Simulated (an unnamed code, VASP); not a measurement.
Rh: VASP beside the unnamed code

File INCAR:

```
SYSTEM = Rh
PREC = Accurate
ENCUT = 600
EDIFF = 1E-6
ISMEAR = 0
SIGMA = 0.1
LREAL = .False.
LASPH = .True.
NELM = 80
ALGO = Fast
ISIF = 3
LWAVE = .False.
LCHARG = .False.
GGA = PE
IBRION = 2
NSW = 65
EDIFFG = -0.01
KPAR = 4
```

The input KPOINTS:

```
Automatic mesh
0
Gamma
  18 18 3
  0 0 0
```

File POSCAR:

```
Rh
1.0
    2.7247109481      0.0000000000      0.0000000000
   -1.3623554741      2.3596688991      0.0000000000
    0.0000000000      0.0000000000     15.3464037015
Rh
7
Direct
    0.0000000000      0.0000000000      0.0000000000
    0.3333333333      0.6666666667      0.1428571429
    0.6666666667      0.3333333333      0.2857142857
    0.0000000000      0.0000000000      0.4285714286
    0.6666666667      0.3333333333      0.5714285714
    0.0000000000      0.0000000000      0.7142857143
    0.6666666667      0.3333333333      0.8571428571
```

Input for the unnamed code:

```yaml
crystal:
  lattice:
    - [2.7247109481, 0.0, 0.0]
    - [-1.3623554741, 2.3596688991, 0.0]
    - [0.0, 0.0, 15.3464037015]
  atoms:
    - { symbol: Rh, position: [0.0, 0.0, 0.0] }
    - { symbol: Rh, position: [0.3333333333, 0.6666666667, 0.1428571429] }
    - { symbol: Rh, position: [0.6666666667, 0.3333333333, 0.2857142857] }
    - { symbol: Rh, position: [0.0, 0.0, 0.4285714286] }
    - { symbol: Rh, position: [0.6666666667, 0.3333333333, 0.5714285714] }
    - { symbol: Rh, position: [0.0, 0.0, 0.7142857143] }
    - { symbol: Rh, position: [0.6666666667, 0.3333333333, 0.8571428571] }
basis:
  ecutwfc: 420
kpoints:
  mp_grid: { grid: [18, 18, 3] }
hamiltonian:
  xc: pbe
scf:
  occupations: { method: gaussian, width: 0.1 }
output:
  forces: true
  stress: true
  eigenvalues: true
  populations: true
relax:
  adjacent_minimum: "off"
  f_tol: 0.01
  max_steps: 45
  cell: { stress_tol: 0.05 }
```

Alike in both runs: task relaxation of cell and atoms; functional PBE; k mesh 18 × 18 × 3; occupations gaussian, width 0.1 eV; no spin polarisation.

|  | VASP | unnamed code |
| --- | --- | --- |
| version | VASP 6.6.1 | unnamed code |
| potentials or method | VASP PAW PBE potentials, release 64 (Rh_pv) | scalar-relativistic, plane waves, PAW |
| plane-wave cutoff (eV) | 600 | 420 |
| valence electrons in the cell | 105 | 119 |

```tsv
	VASP	unnamed code	unnamed code less VASP
gap on the k mesh at the Fermi level, each at its own relaxed structure (eV)	none	none	-
relaxed volume (Å³/atom)	14.07	14.08	+0.005
relaxed length of the cell vector where the two differ most in proportion (Å)	15.439	15.442	+0.0033
```

A gap of «none» marks a metal or a gap that the smearing closes. VASP's potentials hold 105 valence electrons a cell and the unnamed code's 119, so a difference there can come from the potentials and not from the codes.

How long it took:

|  | VASP | unnamed code |
| --- | --- | --- |
| wall time | not given | 6.2 min |
| run on | 4 cores (one MPI rank each) | 1 thread |
| processor | virtual AMD Turin | Intel Xeon at 2.5 GHz (Skylake/Cascade Lake) |
| launch command | `mpirun -np 4 vasp_std > vasp.out` | `dft run input.yaml --threads 1 --pin off --max-ram 2560MiB --backend cpu --events-out ev --progress --plain --runs-dir out` |

Each run was timed once on a shared host, so it is rough. The unnamed code's time covers its whole relaxation, of 5 steps. The unnamed code was a development build. These times show the scale of the cost.
